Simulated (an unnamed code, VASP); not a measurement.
One calculation of AlGa3N4, two programs

```xyz
16
Lattice="0.0000 -3.1650 0.0000 0.0036 0.0000 -5.4785 10.7847 0.0000 0.0006" Properties=species:S:1:pos:R:3 pbc="T T T"
Al    8.6985   -1.5825   -1.8222
Al    3.5561   -1.5825   -1.8223
Ga    0.9785   -1.5825   -3.6436
Ga    6.1208   -1.5825   -3.6435
Ga    0.9762    0.0000   -0.9228
Ga    6.1186    0.0000   -0.9227
Ga    3.5541    0.0000   -4.5680
Ga    8.6965    0.0000   -4.5679
N     9.3119   -1.5825   -3.6151
N     4.1696   -1.5825   -3.6152
N     9.2998    0.0000   -0.9510
N     4.1574    0.0000   -0.9511
N     1.6030    0.0000   -4.5678
N     6.7454    0.0000   -4.5677
N     1.6567   -1.5825   -1.8227
N     6.7990   -1.5825   -1.8226
```

Alike in both runs: task single point; functional PBEsol; k mesh 8 × 5 × 3; occupations gaussian, width 0.05 eV; no spin polarisation.

|  | VASP | unnamed code |
| --- | --- | --- |
| version | VASP 6.6.1 | unnamed code |
| potentials or method | VASP PAW PBE potentials, release 64 (Al, Ga_d, N) | scalar-relativistic, plane waves, PAW |
| plane-wave cutoff (eV) | 520 | 420 |
| valence electrons in the cell | 124 | 124 |

|  | VASP | unnamed code | unnamed code less VASP |
| --- | --- | --- | --- |
| gap on the k mesh at the Fermi level (eV) | 1.21 | 1.20 | -0.015 |
| least direct gap on the mesh (eV) | 1.21 | 1.20 | -0.015 |
| pressure (GPa) | -4.0 | -3.8 | +0.15 |
| traceless stress, the component that is largest in VASP (GPa) | -5.87 | -5.86 | +0.008 |
| rms of the force components (eV/Å) | 0.583 | 0.586 | +0.0026 |

VASP's potentials were made for PBE, not for PBEsol. Atom by atom the forces differ by 0.005 eV/Å (rms over components).

Run times:

|  | VASP | unnamed code |
| --- | --- | --- |
| wall time | not given | 28 s |
| run on | 1 core | 2 threads |
| processor | Intel Xeon 6975P-C (Granite Rapids) | Arm Neoverse V2 |
| launch command | `mpirun -np 1 vasp_std > vasp.out` | `dft run input.yaml --threads 2 --pin off --max-ram 5120MiB --backend cpu --events-out ev --progress --plain --runs-dir out` |

Each run was timed once on a host shared with other jobs, which can slow it. A run may also have computed things that aren't shown. The unnamed code was a development build.
